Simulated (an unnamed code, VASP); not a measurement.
One calculation of Al3Cu, two programs

File INCAR:

```
PREC = Accurate ; ENCUT = 520
EDIFF = 1E-6 ; ISMEAR = 0
SIGMA = 0.1 ; LREAL = F
LASPH = T ; NELM = 60
ALGO = Fast ; ISIF = 2
LWAVE = F ; LCHARG = F
GGA = PS ; NBANDS = 18
```

File KPOINTS:

```
Automatic mesh
0
Gamma
  10 10 4
```

Contents of POSCAR:

```
Al3Cu
1.0
    2.7556511709      0.0068593713      0.0121407218
    0.0068593713      2.8282971855      0.0047033599
    0.0328311123      0.0127188925      7.5882174053
Al Cu
3 1
Direct
   -0.0228853893     -0.0222252180      0.4968470408
    0.4830251217      0.4898903899      0.2382610015
    0.4760903076      0.5384974517      0.7670720734
    0.0095014776      0.0128975920      0.0065834851
```

Input for the unnamed code:

```yaml
crystal:
  lattice:
    - [2.7556511709, 0.0068593713, 0.0121407218]
    - [0.0068593713, 2.8282971855, 0.0047033599]
    - [0.0328311123, 0.0127188925, 7.5882174053]
  atoms:
    - { symbol: Al, position: [-0.0228853893, -0.022225218, 0.4968470408] }
    - { symbol: Al, position: [0.4830251217, 0.4898903899, 0.2382610015] }
    - { symbol: Al, position: [0.4760903076, 0.5384974517, 0.7670720734] }
    - { symbol: Cu, position: [0.0095014776, 0.012897592, 0.0065834851] }
basis:
  ecutwfc: 420
kpoints:
  mp_grid: { grid: [10, 10, 4] }
hamiltonian:
  xc: pbesol
scf:
  occupations: { method: gaussian, width: 0.1 }
output:
  forces: true
  stress: true
  eigenvalues: true
```

Change from the starting cell: all atoms moved at random (sigma 0.07 Å), cell strained at random (1 %).

Alike in both runs: task single point; functional PBEsol; k mesh 10 × 10 × 4; occupations gaussian, width 0.1 eV; no spin polarisation.

```csv
,VASP,unnamed code
version,VASP 6.6.1,unnamed code
potentials or method,"VASP PAW PBE potentials, release 64 (Al, Cu), cutoff 520 eV","scalar-relativistic, plane waves, PAW"
valence electrons in the cell,20,28
```

```tsv
	VASP	unnamed code	unnamed code less VASP
gap on the k mesh at the Fermi level (eV)	none	none	-
pressure (GPa)	-0.9	-0.8	+0.05
traceless stress, the component that is largest in VASP (GPa)	-2.18	-2.17	+0.003
rms of the force components (eV/Å)	0.331	0.337	+0.0063
```

VASP's potentials were made for PBE, not for PBEsol. Atom by atom the forces differ by 0.007 eV/Å (rms over components). A gap of «none» marks a metal or a gap that the smearing closes. VASP's potentials hold 20 valence electrons a cell and the unnamed code's 28, so a difference there can come from the potentials and not from the codes.

Time and hardware:

- unnamed code: 25 s of wall time on 1 thread of an Intel Xeon Platinum 8259CL (Skylake/Cascade Lake), started by `dft run input.yaml --threads 1 --pin off --max-ram 2560MiB --backend cpu --events-out ev --progress --plain --runs-dir out`.

Each time is that of a single run on a shared host, so it is rough. A run may also have computed things that aren't shown. The unnamed code was a development build. These times show the scale of the cost.
